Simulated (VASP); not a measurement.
Here is a VASP 6.6.1 calculation.

Contents of INCAR:

```
SYSTEM = PtSe2
PREC = Accurate ; ENCUT = 500
EDIFF = 1E-7 ; ISMEAR = 0
SIGMA = 0.1 ; LREAL = .False.
LASPH = .True. ; NELM = 120
ALGO = Normal ; ISIF = 3
LWAVE = .False. ; LCHARG = .False.
GGA = PE ; IVDW = 12
IBRION = 2 ; NSW = 100
EDIFFG = -0.05 ; GGA_COMPAT = .False.
NELMIN = 4
```

Contents of KPOINTS:

```
regular mesh
0
Gamma
  6 6 4
  0 0 0
```

The input POSCAR:

```
PtSe2
1.0
    3.7240006046      0.0000000000      0.0000000000
   -1.8620003023      3.2250791273      0.0000000000
    0.0000000000      0.0000000000      5.0620000000
Pt Se
1 2
Direct
    0.0000000000      0.0000000000      0.0000000000
    0.3333333333      0.6666666667      0.2500000000
    0.6666666667      0.3333333333      0.7500000000
```

Potentials or basis: VASP PAW PBE potentials, release 64 (Pt, Se).

Run with:

```bash
$ cat potpaw_PBE.64/Pt/POTCAR potpaw_PBE.64/Se/POTCAR > POTCAR
$ mpirun -np 1 vasp_std > vasp.out
```

**Question.** Predict the space group after relaxing (to 0.1 Å).

**Answer.** P-3m1 (No. 164).

**Question.** What does it give for the dispersion energy per atom?

**Answer.** -0.491 eV.

Final structure:
```yaml
crystal:
  lattice:
    - [3.76527, 0.00000, 0.00000]
    - [-1.88264, 3.26082, 0.00000]
    - [0.00000, 0.00000, 4.83243]
  atoms:
    - { symbol: Pt, position: [0.00000, 0.00000, 0.00000] }
    - { symbol: Se, position: [0.33333, 0.66667, 0.26618] }
    - { symbol: Se, position: [0.66667, 0.33333, 0.73382] }
```

The PBE+D3(BJ) cell relaxation behind this (3 atoms in its input) took 3.4 min of wall time on one MPI rank of Intel Xeon 8481C. The host was shared with other jobs, which can slow a run.
